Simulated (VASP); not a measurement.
**CaB15N15 (a cell with a defect): electric field gradients with PBE**

System: CaB15N15 (a cell with a defect).

```
B Ca N
1.0
    -3.62411    3.62411   -3.62411
     3.62411    3.62411    3.62411
     3.62411   -3.62411   -3.62411
B Ca N
15 1 15
Direct
  0.00000 0.00000 0.00000
  0.00000 0.25000 0.75000
  0.00000 0.50000 0.50000
  0.00000 0.75000 0.25000
  0.25000 0.00000 0.75000
  0.25000 0.50000 0.25000
  0.25000 0.75000 0.00000
  0.50000 0.00000 0.50000
  0.50000 0.25000 0.25000
  0.50000 0.50000 0.00000
  0.50000 0.75000 0.75000
  0.75000 0.00000 0.25000
  0.75000 0.25000 0.00000
  0.75000 0.50000 0.75000
  0.75000 0.75000 0.50000
  0.25000 0.25000 0.50000
  0.00000 0.25000 0.00000
  0.00000 0.50000 0.75000
  0.00000 0.75000 0.50000
  0.25000 0.00000 0.00000
  0.25000 0.25000 0.75000
  0.25000 0.50000 0.50000
  0.25000 0.75000 0.25000
  0.50000 0.00000 0.75000
  0.50000 0.25000 0.50000
  0.50000 0.50000 0.25000
  0.50000 0.75000 0.00000
  0.75000 0.00000 0.50000
  0.75000 0.25000 0.25000
  0.75000 0.50000 0.00000
  0.75000 0.75000 0.75000
```

```
Program                : VASP 6.6.1
Task                   : electric field gradients
Functional             : PBE
Potentials or basis    : VASP PAW PBE potentials, release 64 (B, Ca_sv, N)
Cutoff                 : 520 eV
k mesh                 : 1 × 1 × 1, shifted
Occupations            : fermi-dirac, width 0.01 eV
Spin                   : collinear spin
Fixed moment           : 1 μB
Dipole correction      : no
Charge                 : 1
Further INCAR settings : ALGO = Normal; EDIFF = 1e-08; NBANDS = 90; NELECT = 129.0
```

```yaml
Largest_force: 21.972 eV/Å
Net_moment: 1.00 μB per cell
Site_moments: B +0.00; Ca +0.37; N +0.01, +0.15 (each value once) μB
Largest_electric_field_gradient_by_atom: B +12.9, +3.1, -1.4, +3.3 (each value once); Ca -101.4; N +14.5, -5.7, -16.7, +4.6 (each value once) V/Å²
Valence_electrons_inside_the_program's_atomic_spheres: B 1.87, 2.00, 2.01 (each value once); Ca 10.36; N 3.94, 3.95, 4.06 (each value once)
```

Forces on the atoms (eV/Å):
```
B    -1.312  -0.137   1.312
B    -0.014  -0.151   0.003
B    -0.014  -0.003   0.151
B    -1.312  -1.312   0.137
B    -0.003  -0.151   0.014
B    -0.003  -0.014   0.151
B     0.085   0.002  -0.002
B    -0.151  -0.003   0.014
B    -0.151  -0.014   0.003
B     0.293   0.118  -0.293
B     0.293   0.293  -0.118
B    -0.137  -1.312   1.312
B     0.002   0.002  -0.085
B     0.118   0.293  -0.293
B     0.002   0.085  -0.002
Ca  -11.523 -11.523  11.523
N     0.558  -0.689  -0.714
N    -0.046   0.024  -0.024
N     0.558   0.714   0.689
N     0.714  -0.689  -0.558
N    12.523 -13.005 -12.523
N    12.523  12.523  13.005
N     0.714   0.558   0.689
N     0.024   0.024   0.046
N   -13.005  12.523 -12.523
N     0.024  -0.046  -0.024
N    -0.115   0.367  -0.367
N    -0.689   0.714  -0.558
N    -0.689   0.558  -0.714
N     0.367   0.367   0.115
N     0.367  -0.115  -0.367
```

Electric field gradients, principal values (V/Å²):
| atom | least | middle | greatest (by size) |
| --- | --- | --- | --- |
| 1 B | -6.049 | -6.853 | 12.902 |
| 2 B | -1.031 | -2.025 | 3.056 |
| 3 B | -1.031 | -2.025 | 3.056 |
| 4 B | -6.049 | -6.853 | 12.902 |
| 5 B | -1.031 | -2.025 | 3.056 |
| 6 B | -1.031 | -2.025 | 3.056 |
| 7 B | 0.577 | 0.806 | -1.384 |
| 8 B | -1.031 | -2.025 | 3.056 |
| 9 B | -1.031 | -2.025 | 3.056 |
| 10 B | -1.329 | -1.925 | 3.254 |
| 11 B | -1.329 | -1.925 | 3.254 |
| 12 B | -6.049 | -6.853 | 12.902 |
| 13 B | 0.577 | 0.806 | -1.384 |
| 14 B | -1.329 | -1.925 | 3.254 |
| 15 B | 0.577 | 0.806 | -1.384 |
| 16 Ca | 50.714 | 50.714 | -101.428 |
| 17 N | -5.402 | -9.098 | 14.499 |
| 18 N | 2.248 | 3.413 | -5.661 |
| 19 N | -5.402 | -9.098 | 14.499 |
| 20 N | -5.402 | -9.098 | 14.499 |
| 21 N | 7.404 | 9.309 | -16.713 |
| 22 N | 7.404 | 9.309 | -16.713 |
| 23 N | -5.402 | -9.098 | 14.499 |
| 24 N | 2.248 | 3.413 | -5.661 |
| 25 N | 7.404 | 9.309 | -16.713 |
| 26 N | 2.248 | 3.413 | -5.661 |
| 27 N | -1.030 | -3.614 | 4.644 |
| 28 N | -5.402 | -9.098 | 14.499 |
| 29 N | -5.402 | -9.098 | 14.499 |
| 30 N | -1.030 | -3.614 | 4.644 |
| 31 N | -1.030 | -3.614 | 4.644 |

Run time: 2.5 min on 1 thread of Intel(R) Xeon(R) Processor (Emerald Rapids), on a shared host, peak memory 0.4 GiB.

Caveat: the k points lie up to 1.23 Å⁻¹ apart, too coarse for converged energies, forces and pressures; the cell carries a net charge on a neutralising background, which shifts energy and pressure; without QUAD_EFG the Cq values of the log hold for a quadrupole moment of 1 mb, not for the nuclei; the total moment is fixed, so each spin has its own Fermi level and the state may be an excited one.
